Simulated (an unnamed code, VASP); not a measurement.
## NF3 in VASP and in the unnamed code

The input INCAR:

```
SYSTEM = NF3
PREC = Accurate ; ENCUT = 520
EDIFF = 1E-6 ; ISMEAR = 0
SIGMA = 0.005 ; LREAL = .FALSE.
LASPH = .TRUE. ; NELM = 100
ALGO = Normal ; ISIF = 2
LWAVE = .FALSE. ; LCHARG = .FALSE.
GGA = PE ; IVDW = 12
IBRION = 2 ; NSW = 100
EDIFFG = -0.01 ; ISYM = 0
```

KPOINTS

```
regular mesh
0
G
  1 1 1
  0 0 0
```

The input POSCAR:

```
NF3
1.0
   14.0000000000      0.0000000000      0.0000000000
    0.0000000000     14.5000000000      0.0000000000
    0.0000000000      0.0000000000     15.0000000000
F N
3 1
Direct
    0.5746495346      0.4701631113      0.4876518364
    0.4615518719      0.5720166102      0.4875601540
    0.4253504654      0.4279833898      0.4815625385
    0.4846154900      0.4897679527      0.5184374615
```

Input for the unnamed code:

```yaml
crystal:
  lattice:
    - [14.0, 0.0, 0.0]
    - [0.0, 14.5, 0.0]
    - [0.0, 0.0, 15.0]
  atoms:
    - { symbol: F, position: [0.5746495346, 0.4701631113, 0.4876518364] }
    - { symbol: "N", position: [0.48461549, 0.4897679527, 0.5184374615] }
    - { symbol: F, position: [0.4615518719, 0.5720166102, 0.487560154] }
    - { symbol: F, position: [0.4253504654, 0.4279833898, 0.4815625385] }
  symmetry: { detect: false }
basis:
  ecutwfc: 420
kpoints:
  mp_grid: { grid: [1, 1, 1] }
hamiltonian:
  xc: pbe
  dispersion: d3bj
scf:
  occupations: { method: gaussian, width: 0.005 }
output:
  forces: true
  eigenvalues: true
relax:
  adjacent_minimum: "off"
  f_tol: 0.01
  max_steps: 120
```

Alike in both runs: task relaxation of the atoms; functional PBE; dispersion D3(BJ); k mesh 1 × 1 × 1; occupations gaussian, width 0.005 eV; no spin polarisation.

|  | VASP | unnamed code |
| --- | --- | --- |
| version | VASP 6.6.1 | unnamed code |
| potentials or method | VASP PAW PBE potentials, release 64 (F, N) | scalar-relativistic, plane waves, PAW |
| plane-wave cutoff (eV) | 520 | 420 |
| valence electrons in the cell | 26 | 26 |

```tsv
	VASP	unnamed code	unnamed code less VASP
gap on the k mesh at the Fermi level, each at its own relaxed structure (eV)	6.61	6.86	+0.249
```

How long it took:

- unnamed code: 12 s of wall time on 4 threads of an Intel Xeon 6975P-C (Granite Rapids), started by `dft run input.yaml --threads 4 --pin off --max-ram 11264MiB --backend cpu --events-out ev --progress --plain --runs-dir out`.

Each run was timed once on a shared host, so it is rough. The unnamed code's time covers its whole relaxation, of 6 steps. The unnamed code was a development build.
